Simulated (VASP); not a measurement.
Write the native input for VASP 6.6.1 that does the following.

- Task: single point
- Functional: LDA
- Potentials or basis: VASP PAW LDA potentials, release 64 (Si)
- Cutoff: 520 eV
- k mesh: 24 × 24 × 14
- Occupations: gaussian, width 0.15 eV
- Spin: no spin polarisation
- Dipole correction: no
- Further INCAR settings: ALGO = Normal; EDIFF = 1e-07; NBANDS = 11

The structure of Si lies in POSCAR:

```
Si
1.0
    2.6510666862      0.0000000000      0.0000000000
   -1.3255333431      2.2958910974      0.0000000000
    0.0000000000      0.0000000000      4.5417424135
Si
2
Direct
    0.2842964680      0.6666666667      0.2500000000
    0.7157035320      0.3333333333      0.7500000000
```

This cell differs from its parent crystal: atoms displaced along a vibrational mode.

One way to write it, as run:

INCAR

```
ALGO = Normal
EDIFF = 1E-7
ENCUT = 520
ISIF = 2
ISMEAR = 0
LASPH = T
LCHARG = F
LREAL = F
LWAVE = F
NBANDS = 11
NELM = 80
PREC = Accurate
SIGMA = 0.15
```

KPOINTS

```
k-points
0
Gamma
  24 24 14
```

Potentials or basis: VASP PAW LDA potentials, release 64 (Si).

Run with:

```bash
$ cat potpaw_LDA.64/Si/POTCAR > POTCAR
$ mpirun -np 1 vasp_std > vasp.out
```

It gave:

* Pressure: 0.4 GPa
* Largest force: 0.157 eV/Å
* Band gap on the k mesh: zero (bands 4 and 5 overlap by 12.60 eV)

Caveat: the cell differs from its parent crystal (atoms displaced along a vibrational mode).

Run time: 3.2 min on 1 thread of AMD EPYC 9R45 96-Core Processor (Zen 5) (shared host), peak memory 0.56 GiB.
